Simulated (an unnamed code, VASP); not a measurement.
**Two plane-wave programs on Si4O7**

INCAR

```
PREC = Accurate
ENCUT = 520
EDIFF = 1E-7
ISMEAR = 0
SIGMA = 0.05
LREAL = False
LASPH = True
NELM = 80
ALGO = Normal
ISIF = 2
LWAVE = False
LCHARG = False
NBANDS = 40
```

Contents of KPOINTS:

```
regular mesh
0
Gamma
  6 6 6
```

File POSCAR:

```
Si4O7
1.0
    0.0000000000      4.1548619959     -2.6614337333
    0.0000000000     -4.1548619959     -2.6614337333
   -4.1548619959      0.0000000000      2.6614337333
Si O
4 7
Direct
    0.2500000000      0.7500000000      0.5000000000
    0.7500000000      0.2500000000      0.5000000000
    0.0000000000      0.0000000000      1.0000000000
    0.5000000000      0.5000000000      1.0000000000
    1.0000000000      0.3055647994      0.3055647994
    0.5555647994      0.7500000000      0.8055647994
    0.0555647994      0.2500000000      0.8055647994
    0.0000000000      0.6944352006      0.6944352006
    0.5000000000      0.1944352006      0.6944352006
    0.9444352006      0.7500000000      0.1944352006
    0.4444352006      0.2500000000      0.1944352006
```

Input for the unnamed code:

```yaml
crystal:
  lattice:
    - [0.0, 4.1548619959, -2.6614337333]
    - [0.0, -4.1548619959, -2.6614337333]
    - [-4.1548619959, 0.0, 2.6614337333]
  atoms:
    - { symbol: Si, position: [0.25, 0.75, 0.5] }
    - { symbol: Si, position: [0.75, 0.25, 0.5] }
    - { symbol: Si, position: [0.0, 0.0, 1.0] }
    - { symbol: Si, position: [0.5, 0.5, 1.0] }
    - { symbol: O, position: [1.0, 0.3055647994, 0.3055647994] }
    - { symbol: O, position: [0.5555647994, 0.75, 0.8055647994] }
    - { symbol: O, position: [0.0555647994, 0.25, 0.8055647994] }
    - { symbol: O, position: [0.0, 0.6944352006, 0.6944352006] }
    - { symbol: O, position: [0.5, 0.1944352006, 0.6944352006] }
    - { symbol: O, position: [0.9444352006, 0.75, 0.1944352006] }
    - { symbol: O, position: [0.4444352006, 0.25, 0.1944352006] }
basis:
  ecutwfc: 420
kpoints:
  mp_grid: { grid: [6, 6, 6] }
hamiltonian:
  xc: lda
  pseudopotentials: { kind: paw, paw: { folder: soft_1 } }
scf:
  occupations: { method: gaussian, width: 0.05 }
output:
  forces: true
  stress: true
  eigenvalues: true
  write_density: true
  write_potential: true
  elf: true
  volumetric_format: npy
```

Change from the starting cell: O vacancy; atom 9 moved 0.000 of the way to it and +0.000 Å across, host rigid.

Alike in both runs: task single point; functional LDA; k mesh 6 × 6 × 6; occupations gaussian, width 0.05 eV; no spin polarisation.

|  | VASP | unnamed code |
| --- | --- | --- |
| version | VASP 6.6.1 | unnamed code |
| potentials or method | VASP PAW LDA potentials, release 64 (Si, O), cutoff 520 eV | scalar-relativistic, plane waves, PAW |
| valence electrons in the cell | 58 | 58 |

```tsv
	VASP	unnamed code	unnamed code less VASP
gap on the k mesh at the Fermi level (eV)	1.90	1.90	+0.002
least direct gap on the mesh (eV)	2.40	2.41	+0.004
pressure (GPa)	-1.3	-2.2	-0.95
traceless stress, the component that is largest in VASP (GPa)	-2.98	-2.86	+0.126
rms of the force components (eV/Å)	0.386	0.371	-0.0150
```

LDA's correlation is that of Perdew and Zunger in VASP and of Perdew and Wang (1992) in the unnamed code. Atom by atom the forces differ by 0.021 eV/Å (rms over components).

Cost of the runs:

- unnamed code: 7 s of wall time on 4 threads of an Arm Neoverse V1, started by `dft run input.yaml --threads 4 --pin off --max-ram 8192MiB --backend cpu --events-out ev --progress --plain --runs-dir out`.

Each run was timed once on a host shared with other jobs, which can slow it. A run may also have computed things that aren't shown. The unnamed code was a development build. These times show the scale of the cost.
